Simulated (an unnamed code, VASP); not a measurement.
## Two plane-wave programs on CoRe2

```
CELL_PARAMETERS angstrom
1.35997 0.78518 6.38697
-1.35997 0.78518 6.38697
0.00000 -1.57036 6.38697
ATOMIC_POSITIONS crystal
Co 0.00000 0.00000 0.00000
Re 0.77555 0.77555 0.77555
Re 0.22445 0.22445 0.22445
```

Alike in both runs: functional PBE; k mesh 18 × 18 × 18; occupations gaussian, width 0.1 eV; no spin polarisation.

The unnamed code relaxed the structure, and its values are those at the end. VASP's run is a single point on that final structure, the one shown.

```csv
,VASP,unnamed code
version,VASP 6.6.1,unnamed code
potentials or method,"VASP PAW PBE potentials, release 64 (Co_sv, Re_sv_GW)","scalar-relativistic, plane waves, PAW"
plane-wave cutoff (eV),690,420
valence electrons in the cell,47,47
```

VASP gave:

| Item | Value |
| --- | --- |
| gap on the k mesh at the Fermi level (eV) | none |
| pressure (GPa) | -0.7 |

Problem. Which values does the unnamed code return?

Solution. gap on the k mesh at the Fermi level (eV): none; pressure (GPa): 0.0.

A gap of «none» marks a metal or a gap that the smearing closes.

Neither program's run includes spin-orbit coupling.

Cost of the runs:

- unnamed code: 92 s of wall time on 1 thread of an Intel Xeon 6975P-C (Granite Rapids), started by `dft run input.yaml --threads 1 --pin off --max-ram 2560MiB --backend cpu --events-out ev --progress --plain --runs-dir out`.

Each run was timed once on a shared host, so it is rough. The unnamed code's time covers its whole relaxation, of 5 steps. The unnamed code was a development build. These times show the scale of the cost.
